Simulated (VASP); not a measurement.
# KScS2 in VASP: settings compared, part 3 of 3

VASP 6.6.1. The steps go on from the part before.

## (5) Single point, PBE

INCAR reads:

```
PREC     = Accurate       # precision mode
ENCUT    = 520            # plane-wave cutoff, eV
EDIFF    = 1E-6           # SCF threshold, eV
ISMEAR   = -1             # smearing method
SIGMA    = 0.02           # smearing width, eV
LREAL    = Auto         
LASPH    = True           # aspherical terms in the spheres
NELM     = 100            # most SCF steps
ALGO     = Normal         # electronic algorithm
ISIF     = 2              # what is computed and relaxed
LWAVE    = False          # write WAVECAR
LCHARG   = False          # write CHGCAR
GGA      = PE             # functional
NBANDS   = 78             # bands
```

KPOINTS reads:

```
regular mesh
0
Gamma
  2 2 2
```

POSCAR reads:

```
KScS2
1.0
    8.0705193283      0.0000000000      0.0000000000
    0.0000000000      8.0705193283      0.0000000000
    0.0000000000      0.0000000000      5.4654928633
K S Sc
4 8 4
Direct
    0.0043776613      0.0020848720     -0.0069261823
   -0.0009605330      0.5063960365     -0.0006409303
    0.5012476689     -0.0015604944     -0.0067834687
    0.4995253510      0.4972057976     -0.0028904987
   -0.0022735836      0.0083138392      0.5012109737
    0.2526268654      0.2428910607      0.0083214819
   -0.0021292310      0.4943272964      0.4951390602
    0.2505261332      0.7493448382     -0.0026407499
    0.4959457796      0.0024501521      0.5051948779
    0.7538534700      0.2458344896     -0.0130341402
    0.5021383179      0.5083456012      0.5025522983
    0.7450278917      0.7524959365     -0.0032172762
    0.2422773455      0.2435652428      0.4926018691
    0.2497462577      0.7477809983      0.5072973416
    0.7517286996      0.2549628985      0.5189069076
    0.7556589300      0.7472473275      0.5008047890
```

Run with:

```console
$ cat potpaw_PBE.64/K_sv/POTCAR potpaw_PBE.64/S/POTCAR potpaw_PBE.64/Sc_sv/POTCAR > POTCAR
$ mpirun -np 1 vasp_std > vasp.out
```

Run time: 4.2 min. Hardware: 1 thread of Intel Xeon 6975P-C (Granite Rapids), shared host; peak memory 0.43 GiB.

The run converged. Its results:

```yaml
Free_energy: -81.3622 eV
Pressure: 1.4 GPa
Largest_force: 0.665 eV/Å
Band_gap_on_the_k_mesh: 0.08 eV
```

Forces on the atoms (eV/Å):
```
K   -0.203 -0.301  0.478
K    0.067 -0.272 -0.154
K    0.016  0.061  0.661
K    0.000 -0.110  0.330
S    0.045 -0.031 -0.419
S   -0.093  0.473  0.354
S   -0.067  0.163  0.247
S   -0.033 -0.046 -0.304
S   -0.162  0.016 -0.644
S   -0.110  0.207 -0.609
S    0.056  0.194 -0.296
S    0.345 -0.074 -0.006
Sc   0.076 -0.220 -0.353
Sc   0.434  0.063  0.201
Sc  -0.043 -0.082  0.481
Sc  -0.329 -0.040  0.033
```

Stress tensor (GPa, compression positive):
```
 0.84 -0.01  0.00
-0.01  0.86 -0.01
 0.00 -0.01  2.57
```

Levels at points of the mesh, in eV from the valence-band top:
```tsv
k point	band 60	band 61	band 62	band 63	band 64	band 65	band 66	band 67	band 68	band 69
(0.00, 0.00, 0.00)	-0.53	-0.53	-0.39	-0.03	0.00	0.08	0.61	0.63	1.07	1.32
(0.50, 0.00, 0.00)	-0.79	-0.68	-0.66	-0.45	-0.42	0.80	0.95	1.01	1.10	1.27
(0.00, 0.50, 0.00)	-0.80	-0.69	-0.64	-0.46	-0.40	0.84	0.94	1.01	1.12	1.23
(0.50, 0.50, 0.00)	-0.76	-0.40	-0.39	-0.33	-0.33	0.92	0.93	0.98	1.00	1.33
(0.00, 0.00, 0.50)	-1.09	-1.03	-1.02	-0.49	-0.49	0.11	1.07	1.72	1.75	1.88
(0.50, 0.00, 0.50)	-1.01	-0.91	-0.88	-0.77	-0.75	0.80	0.97	1.83	1.88	1.95
(0.00, 0.50, 0.50)	-1.02	-0.92	-0.87	-0.79	-0.74	0.84	0.95	1.78	1.90	1.94
(0.50, 0.50, 0.50)	-1.01	-0.99	-0.96	-0.94	-0.93	1.34	1.44	1.51	1.58	1.61
```

Caveat: the k points lie up to 0.57 Å⁻¹ apart; the atoms stand as in a frame of molecular dynamics. A k mesh can miss the band edges.

## (6) Single point, PBE

INCAR reads:

```
SYSTEM = KScS2
PREC     = Accurate       ! precision mode
ENCUT    = 520            ! plane-wave cutoff, eV
EDIFF    = 1E-6           ! SCF threshold, eV
ISMEAR   = -1             ! smearing method
SIGMA    = 0.02           ! smearing width, eV
LREAL    = Auto         
LASPH    = .TRUE.         ! aspherical terms in the spheres
NELM     = 100            ! most SCF steps
ALGO     = Normal         ! electronic algorithm
ISIF     = 2              ! what is computed and relaxed
LWAVE    = .FALSE.        ! write WAVECAR
LCHARG   = .FALSE.        ! write CHGCAR
GGA      = PE             ! functional
NBANDS   = 78             ! bands
```

KPOINTS reads:

```
regular mesh
0
G
  2 2 2
  0 0 0
```

POSCAR reads:

```
KScS2
1.0
    8.0705193283      0.0000000000      0.0000000000
    0.0000000000      8.0705193283      0.0000000000
    0.0000000000      0.0000000000      5.4654928633
K S Sc
4 8 4
Direct
    0.0047535974      0.0005450703     -0.0038411906
   -0.0008242344      0.5072575671     -0.0031976988
    0.5020140384     -0.0017794394     -0.0009272723
    0.4992697293      0.4948779425      0.0001752815
   -0.0029197625      0.0121692293      0.4946587742
    0.2529320502      0.2443107958      0.0179846544
   -0.0039059444      0.4931691305      0.4969162101
    0.2504215550      0.7484751296     -0.0086054453
    0.4922010392      0.0038675330      0.4967445879
    0.7546451167      0.2458997890     -0.0287719706
    0.5038030187      0.5145543714      0.4987912469
    0.7461952267      0.7529869830     -0.0049175803
    0.2389771862      0.2386563890      0.4849756584
    0.2529081360      0.7471441124      0.5131872038
    0.7522820717      0.2568360121      0.5335621275
    0.7560253252      0.7455739532      0.5015792845
```

Potentials or basis: VASP PAW PBE potentials, release 64 (K_sv, S, Sc_sv).

Run with:

```console
$ cat potpaw_PBE.64/K_sv/POTCAR potpaw_PBE.64/S/POTCAR potpaw_PBE.64/Sc_sv/POTCAR > POTCAR
$ mpirun -np 1 vasp_std > vasp.out
```

Wall time 3.9 min (1 thread of Intel Xeon 6975P-C (Granite Rapids), shared host); peak memory 0.44 GiB.

Results (log left out):

```
Free energy            : -81.6115 eV
Pressure               : 2.0 GPa
Largest force          : 0.692 eV/Å
Band gap on the k mesh : 0.24 eV
```

Forces on the atoms (eV/Å):
```
K   -0.172 -0.256 -0.003
K    0.088 -0.312  0.104
K    0.003  0.057 -0.044
K    0.043 -0.036  0.002
S    0.046 -0.022  0.102
S   -0.147  0.414  0.535
S   -0.115  0.219  0.012
S    0.004 -0.007 -0.566
S   -0.248 -0.025  0.154
S   -0.135  0.195 -0.511
S    0.108  0.315  0.068
S    0.285 -0.060 -0.046
Sc   0.036 -0.293 -0.563
Sc   0.549  0.067  0.407
Sc   0.031 -0.086  0.274
Sc  -0.376 -0.169  0.071
```

Stress tensor (GPa, compression positive):
```
 1.08  0.05 -0.03
 0.05  1.19  0.05
-0.03  0.05  3.71
```

Levels at points of the mesh, in eV from the valence-band top:
```tsv
k point	band 61	band 62	band 63	band 64	band 65	band 66	band 67	band 68
(0.00, 0.00, 0.00)	-0.51	-0.37	-0.03	0.00	0.24	0.84	0.89	1.25
(0.50, 0.00, 0.00)	-0.61	-0.55	-0.42	-0.34	0.92	1.07	1.18	1.27
(0.00, 0.50, 0.00)	-0.59	-0.54	-0.41	-0.34	0.96	1.06	1.20	1.34
(0.50, 0.50, 0.00)	-0.44	-0.43	-0.27	-0.25	1.07	1.08	1.23	1.26
(0.00, 0.00, 0.50)	-0.95	-0.94	-0.44	-0.44	0.29	1.25	1.85	1.93
(0.50, 0.00, 0.50)	-0.83	-0.80	-0.73	-0.67	0.93	1.12	1.99	2.07
(0.00, 0.50, 0.50)	-0.83	-0.80	-0.74	-0.67	0.97	1.16	1.89	2.05
(0.50, 0.50, 0.50)	-0.88	-0.87	-0.84	-0.83	1.44	1.53	1.67	1.72
```

Caveat: the k points lie up to 0.57 Å⁻¹ apart; the atoms stand as in a frame of molecular dynamics.

## (7) Summary

```csv
task,level,cell,smearing,gap on the mesh (eV),pressure (GPa),largest force (eV/Å)
molecular dynamics,PBE,"a = 8.071, b = 8.071, c = 5.465 Å, 16 atoms, atomic positions A",fermi-dirac 0.02 eV,-,-,-
single point,PBEsol,"a = 8.059, b = 8.059, c = 5.458 Å, 16 atoms, atomic positions B",fermi-dirac 0.039 eV,0.09,-1.0,1.30
single point,PBE,"a = 8.071, b = 8.071, c = 5.465 Å, 16 atoms, atomic positions C",fermi-dirac 0.02 eV,0.03,1.2,0.72
single point,PBE,"a = 8.071, b = 8.071, c = 5.465 Å, 16 atoms, atomic positions D",fermi-dirac 0.02 eV,0.08,1.4,0.66
single point,PBE,"a = 8.071, b = 8.071, c = 5.465 Å, 16 atoms, atomic positions E",fermi-dirac 0.02 eV,0.24,2.0,0.69
```

Alike in all rows: potentials or basis VASP PAW PBE potentials, release 64 (K_sv, S, Sc_sv); no spin polarisation; k mesh 2 × 2 × 2; cutoff (eV) 520.

Caveats: all runs use coarse meshes; the atoms stand as in a frame of molecular dynamics (at least some runs); the PAW data sets were made with another functional, which shifts forces and pressure a little (at least some runs).

Total energies depend on the potentials used, so only differences within one code and one set of settings carry meaning.
